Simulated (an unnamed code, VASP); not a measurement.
Au in VASP and in the unnamed code

Contents of INCAR:

```
SYSTEM = Au
  ALGO = Normal
  EDIFF = 1E-6
  ENCUT = 500
  GGA = PE
  GGA_COMPAT = .False.
  ISIF = 2
  ISMEAR = -1
  LASPH = .True.
  LCHARG = .False.
  LREAL = .False.
  LWAVE = .False.
  NBANDS = 18
  NELM = 120
  PREC = Accurate
  SIGMA = 0.03
```

File KPOINTS:

```
k-points
0
Gamma
  14 14 8
  0 0 0
```

Contents of POSCAR:

```
Au
1.0
    2.8999984104      0.0000000000      0.0000000000
   -1.4499992052      2.5114722944      0.0000000000
    0.0000000000      0.0000000000      4.7824000000
Au
2
Direct
    0.3333333333      0.6666666667      0.7500000000
    0.6666666667      0.3333333333      0.2500000000
```

Input for the unnamed code:

```yaml
crystal:
  lattice:
    - [2.8999984104, 0.0, 0.0]
    - [-1.4499992052, 2.5114722944, 0.0]
    - [0.0, 0.0, 4.7824]
  atoms:
    - { symbol: Au, position: [0.3333333333, 0.6666666667, 0.75] }
    - { symbol: Au, position: [0.6666666667, 0.3333333333, 0.25] }
kpoints:
  mp_grid: { grid: [14, 14, 8] }
  band_path:
    path:
      - [0.0, 0.0, 0.0]
      - [0.5, 0.0, 0.0]
      - [0.3333333333, 0.3333333333, 0.0]
      - [0.0, 0.0, 0.0]
      - [0.0, 0.0, 0.5]
      - [0.5, 0.0, 0.5]
      - [0.3333333333, 0.3333333333, 0.5]
      - [0.0, 0.0, 0.5]
      - [0.5, 0.0, 0.5]
    npoints: 5
scf:
  occupations: { method: fermi_dirac, width: 0.03 }
hamiltonian:
  xc: pbe
  pseudopotentials: { kind: all_electron, lapw: { basis_error: 0.0005 } }
output:
  forces: true
  stress: true
  eigenvalues: true
```

Change from the starting cell: zz strain of -2 %.

Alike in both runs: task single point; functional PBE; k mesh 14 × 14 × 8; occupations fermi-dirac, width 0.03 eV; no spin polarisation.

|  | VASP | unnamed code |
| --- | --- | --- |
| version | VASP 6.6.1 | unnamed code |
| potentials or method | VASP PAW PBE potentials, release 64 (Au), cutoff 500 eV | all-electron LAPW, scalar-relativistic |

The unnamed code gave:

| Item | Value |
| --- | --- |
| pressure (GPa) | 5.0 |
| traceless stress, the component that is largest in VASP (GPa) | 0.63 |

Q: Which values does VASP return?

A: Pressure (GPa): 4.8; traceless stress, the component that is largest in VASP (GPa): 0.59.

The unnamed code ran all-electron here, and VASP with PAW potentials.

Spin-orbit coupling is off throughout.

How long it took:

|  | VASP | unnamed code |
| --- | --- | --- |
| wall time | not given | 103 s |
| run on | 1 core | 1 thread |
| processor | Intel Xeon 8259CL | Intel Xeon Platinum 8175M (Skylake/Cascade Lake) |
| launch command | `mpirun -np 1 vasp_std > vasp.out` | `dft run input.yaml --threads 1 --pin off --max-ram 3072MiB --backend cpu --events-out ev --progress --plain --runs-dir out` |

Each time is that of a single run on a host shared with other jobs, which can slow it. A time includes anything else that the run computed. The unnamed code was a development build.
